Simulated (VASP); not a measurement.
Crystal: ZnS7.

```
Zn S
1.0
     3.90000    0.00000    0.00000
     0.00000    3.90000    0.00000
     0.00000    0.00000   11.78000
Zn S
1 7
Direct
  0.00000 0.68400 0.00000
  0.89600 0.49400 0.27930
  0.25900 0.68200 0.38960
  0.78600 0.88800 0.16890
  0.10400 0.49400 0.72070
  0.74100 0.68200 0.61040
  0.21400 0.88800 0.83110
  0.00000 0.00000 0.50000
```

- Program: VASP 6.6.1
- Task: relaxation of cell and atoms
- Functional: PBE
- Potentials or basis: VASP PAW PBE potentials, release 64 (Zn, S)
- Cutoff: 600 eV
- k mesh: 4 × 4 × 2
- Occupations: gaussian, width 0.2 eV
- Spin: no spin polarisation

At the start: pressure 5.2 GPa; volume 22.40 Å³/atom.

Q: Where does the relaxation end?

A: Over 35 steps the energy falls by 247.0 meV/atom and the volume is 34.32 Å³/atom (+53.3 %); space group P2 (No. 3, to 0.1 Å) before and after.

Step by step:
```tsv
step	energy change (eV)	largest force (eV/Å)	pressure (GPa)	volume (Å³)
1	0.0000	2.0531	5.16	179.17
2	-0.7356	1.4466	-0.19	198.51
3	-0.8465	1.3250	-2.22	210.00
4	-1.3228	0.7238	0.72	213.80
5	-1.3443	0.9455	1.58	214.71
6	-1.5280	0.4576	0.93	224.45
7	-1.5876	0.7477	0.56	237.80
8	-1.7122	0.5612	-0.41	250.67
9	-1.7296	0.5667	-0.88	258.57
10	-1.8273	0.4468	0.02	260.93
11	-1.8328	0.4474	0.31	261.57
12	-1.8704	0.3574	-0.09	265.08
13	-1.8704	0.3550	-0.09	265.06
14	-1.8958	0.2480	-0.07	265.91
15	-1.9116	0.2575	-0.06	267.04
16	-1.9238	0.1481	0.20	266.93
17	-1.9243	0.1929	0.26	266.90
18	-1.9303	0.1542	-0.07	268.99
19	-1.9303	0.1516	-0.06	268.92
20	-1.9360	0.1181	-0.07	269.38
21	-1.9440	0.2124	-0.10	270.72
22	-1.9480	0.1357	0.01	270.72
23	-1.9502	0.1475	0.17	270.70
24	-1.9528	0.1014	0.08	271.43
25	-1.9553	0.1307	-0.12	273.63
26	-1.9577	0.1402	-0.11	273.97
27	-1.9598	0.1703	-0.07	274.68
28	-1.9633	0.1146	0.01	274.58
29	-1.9659	0.1261	0.13	274.42
30	-1.9685	0.0942	-0.05	275.28
31	-1.9688	0.1339	-0.14	275.72
32	-1.9711	0.1254	-0.12	275.63
33	-1.9738	0.1079	-0.09	275.43
34	-1.9740	0.1145	-0.07	275.36
35	-1.9763	0.0714	0.08	274.58
```

Final structure:
```
CELL_PARAMETERS angstrom
4.63674 0.00000 -0.15302
0.00000 5.23213 0.00000
-0.59405 0.00000 11.33799
ATOMIC_POSITIONS crystal
Zn 0.00000 0.76126 0.00000
S 0.89587 0.53841 0.26942
S 0.19436 0.72709 0.37926
S 0.70533 0.78326 0.13967
S 0.10413 0.53841 0.73058
S 0.80564 0.72709 0.62074
S 0.29467 0.78326 0.86033
S 0.00000 0.95323 0.50000
```

Caveat: the volume moved by over 15 % at a fixed basis, so the end points are rough; the relaxation stopped at a loose force limit of 0.08 eV/Å, so its end isn't a converged minimum.

Run time: the PBE cell relaxation behind this (8 atoms in its input) took 48 min of wall time on one MPI rank of Intel Xeon Platinum 8259CL (Skylake/Cascade Lake). Command: `mpirun -np 1 vasp_std > vasp.out`. The host was shared with other jobs.
